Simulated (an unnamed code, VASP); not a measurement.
# One calculation of Hg2SeO, two programs

```
CELL_PARAMETERS angstrom
4.03441 0.00000 0.00000
0.00000 4.03441 0.00000
0.00000 0.00000 5.45521
ATOMIC_POSITIONS crystal
O 0.00000 0.00000 0.00000
Hg 0.00000 0.50000 0.80509
Hg 0.50000 0.00000 0.19491
Se 0.50000 0.50000 0.50000
```

Alike in both runs: task single point; functional r2SCAN; k mesh 6 × 6 × 4; occupations fermi-dirac, width 0.02 eV; no spin polarisation.

|  | VASP | unnamed code |
| --- | --- | --- |
| version | VASP 6.6.1 | unnamed code |
| potentials or method | VASP PAW PBE potentials, release 64 (O, Hg, Se) | plane waves, PAW |
| plane-wave cutoff (eV) | 520 | 500 |
| valence electrons in the cell | 36 | 62 |

```tsv
	VASP	unnamed code	unnamed code less VASP
pressure (GPa)	3.0	2.3	-0.68
rms of the force components (eV/Å)	0.012	0.009	-0.0021
```

VASP's potentials were made for PBE, not for r2SCAN. With one functional, cell and mesh, what is left measures potentials, basis and numerics. VASP's potentials hold 36 valence electrons a cell and the unnamed code's 62, so a difference there can come from the potentials and not from the codes.

Neither program's run includes spin-orbit coupling.

Time and hardware:

|  | VASP | unnamed code |
| --- | --- | --- |
| wall time | not given | 8.2 s |
| run on | 1 core | 2 threads |
| processor | Intel Xeon 6975P-C (Granite Rapids) | Arm Neoverse V2 |
| launch command | `mpirun -np 1 vasp_std > vasp.out` | `dft run input.yaml --threads 2 --pin off --max-ram 2764MiB --backend cpu --events-out ev --progress --plain --runs-dir out` |

Each time is that of a single run on a host shared with other jobs, which can slow it. A time includes anything else that the run computed. The unnamed code was a development build. These times show the scale of the cost.
